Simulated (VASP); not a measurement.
Input of a VASP 6.6.1 run:

The input POSCAR:

```
Ca
1.0
   -2.2736000000      2.2736000000      2.2400000000
    2.2736000000     -2.2736000000      2.2400000000
    2.2736000000      2.2736000000     -2.2400000000
Ca
1
Direct
    0.0000000000      0.0000000000      0.0000000000
```

Contents of INCAR.step1:

```
PREC = Accurate
ENCUT = 520
ISMEAR = 0
SIGMA = 0.15
LREAL = False
LASPH = True
NELM = 80
NBANDS = 11
GGA = PE
ALGO = Normal
EDIFF = 1E-4
LWAVE = True
LCHARG = False
```

INCAR.step2

```
PREC = Accurate
ENCUT = 520
EDIFF = 1E-6
ISMEAR = 0
SIGMA = 0.15
LREAL = False
LASPH = True
NELM = 80
ALGO = Normal
ISIF = 2
LWAVE = False
LCHARG = False
METAGGA = R2SCAN
LMIXTAU = True
NBANDS = 11
ISTART = 1
```

Contents of KPOINTS:

```
Automatic mesh
0
Gamma
  16 16 16
```

Potentials or basis: VASP PAW PBE potentials, release 64 (Ca_sv).

Run with:

```console
$ cat potpaw_PBE.64/Ca_sv/POTCAR > POTCAR
$ cp INCAR.step1 INCAR
$ mpirun -np 1 vasp_std > vasp.out
$ cp INCAR.step2 INCAR
$ mpirun -np 1 vasp_std > vasp.out
```

Problem. Predict the pressure.

Solution. -1.0 GPa.

Problem. Estimate the band gap on the k mesh.

Solution. Zero (bands 5 and 6 overlap by 0.62 eV).

Caveat: the cell differs from its parent crystal (strain +0.015 along x and y, +0.000 along z); the PAW data sets were made with another functional, which shifts forces and pressure a little.

Cost: the r2SCAN single point behind this took 6.4 min (wall time) on one MPI rank of Intel Xeon Platinum 8559C (Emerald Rapids). The host was shared with other jobs, which can slow a run.
